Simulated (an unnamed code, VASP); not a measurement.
**Sn5As3: VASP beside the unnamed code**

```xyz
16
Lattice="8.6950 0.0000 0.0000 -4.3475 7.5301 0.0000 0.0000 0.0000 6.3974" Properties=species:S:1:pos:R:3 pbc="T T T"
Sn    2.3365    0.0000    1.5993
Sn   -1.1682    2.0235    1.5993
Sn    3.1793    5.5066    1.5993
Sn    0.0000    5.0201    0.0000
Sn    0.0000    5.0201    3.1987
Sn    1.1682    2.0235    4.7980
Sn    6.3585    0.0000    4.7980
Sn   -3.1793    5.5066    4.7980
Sn    4.3475    2.5100    3.1987
Sn    4.3475    2.5100    0.0000
As    1.6299    2.8230    1.5993
As   -2.7176    4.7071    1.5993
As    5.4352    0.0000    1.5993
As   -1.6299    2.8230    4.7980
As    3.2598    0.0000    4.7980
As    2.7176    4.7071    4.7980
```

Alike in both runs: functional PBE; k mesh 2 × 2 × 3; occupations gaussian, width 0.2 eV; no spin polarisation.

The unnamed code relaxed the structure, and its values are those at the end. VASP's run is a single point on that final structure, the one shown.

|  | VASP | unnamed code |
| --- | --- | --- |
| version | VASP 6.6.1 | unnamed code |
| potentials or method | VASP PAW PBE potentials, release 64 (Sn_d, As), cutoff 520 eV | scalar-relativistic, plane waves, PAW |
| valence electrons in the cell | 170 | 230 |

The unnamed code gave:

```
gap on the k mesh at the Fermi level (eV) : none
pressure (GPa)                            : 0.1
rms of the force components (eV/Å)        : 0.013
```

Task: Estimate VASP's values.

Result: gap on the k mesh at the Fermi level (eV): none; pressure (GPa): 0.1; rms of the force components (eV/Å): 0.017.

A gap of «none» marks a metal or a gap that the smearing closes. With one functional, cell and mesh, what is left measures potentials, basis and numerics. VASP's potentials hold 170 valence electrons a cell and the unnamed code's 230, so a difference there can come from the potentials and not from the codes.

The k mesh is coarse, so the values compare programs but aren't converged.

Cost of the runs:

|  | VASP | unnamed code |
| --- | --- | --- |
| wall time | not given | 50 s |
| run on | 1 core | 1 thread |
| processor | Intel Xeon 6975P-C (Granite Rapids) | Intel Xeon 6975P-C (Granite Rapids) |
| launch command | `mpirun -np 1 vasp_std > vasp.out` | `dft run input.yaml --threads 1 --pin off --max-ram 2560MiB --backend cpu --events-out ev --progress --plain --runs-dir out` |

Each time is that of a single run on a shared host, so it is rough. The unnamed code's time covers its whole relaxation, of 5 steps. The unnamed code was a development build.
